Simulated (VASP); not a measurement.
Runs of VASP 6.6.1 on AlNi3. The structure is that of space group Fm-3m (No. 225), or close to it. The cells are those of the table. 

```csv
spin,fixed moment (μB),cell,pressure (GPa),moment (μB)
"collinear, ferromagnetic start",1.5,"a = 4.065 Å, angles 60.0°, 4 atoms",-17.1,1.50
"collinear, ferromagnetic start",2.625,"a = 3.914 Å, angles 60.0°, 4 atoms",6.1,2.63
collinear,0.375,"a = 3.914 Å, angles 60.0°, 4 atoms",(b),0.38
"collinear, ferromagnetic start",0.75,"a = 4.136 Å, angles 60.0°, 4 atoms",(a),0.75
"collinear, ferromagnetic start",3.0,"a = 3.914 Å, angles 60.0°, 4 atoms",7.7,3.00
"collinear, ferromagnetic start",3.0,"a = 4.136 Å, angles 60.0°, 4 atoms",-19.3,3.00
"collinear, ferromagnetic start",2.25,"a = 4.065 Å, angles 60.0°, 4 atoms",-15.5,2.25
"collinear, ferromagnetic start",0.75,"a = 3.914 Å, angles 60.0°, 4 atoms",0.9,0.75
```

Alike in all rows: task single point; level LDA; potentials or basis VASP PAW LDA potentials, release 64 (Al, Ni); k mesh 14 × 14 × 14; cutoff (eV) 520; smearing gaussian 0.15 eV.

**Question.** Fill in the values left out.

**Answer.** (a) -24.0; (b) 0.4.

Caveats: the total moment is fixed, so each spin has its own Fermi level and the state may be an excited one; the cell stands under tension (at least some runs); the cell stands under pressure (at least some runs).

Time and hardware: 8 timed runs behind this (LDA single point; inputs of 4 atoms) needed 1.9 to 8.4 min of wall time each (median 3.7 min), on one MPI rank of various AMD EPYC and Intel Xeon processors. Launch command: `mpirun -np 1 vasp_std > vasp.out`. The hosts were shared, so the times are rough.
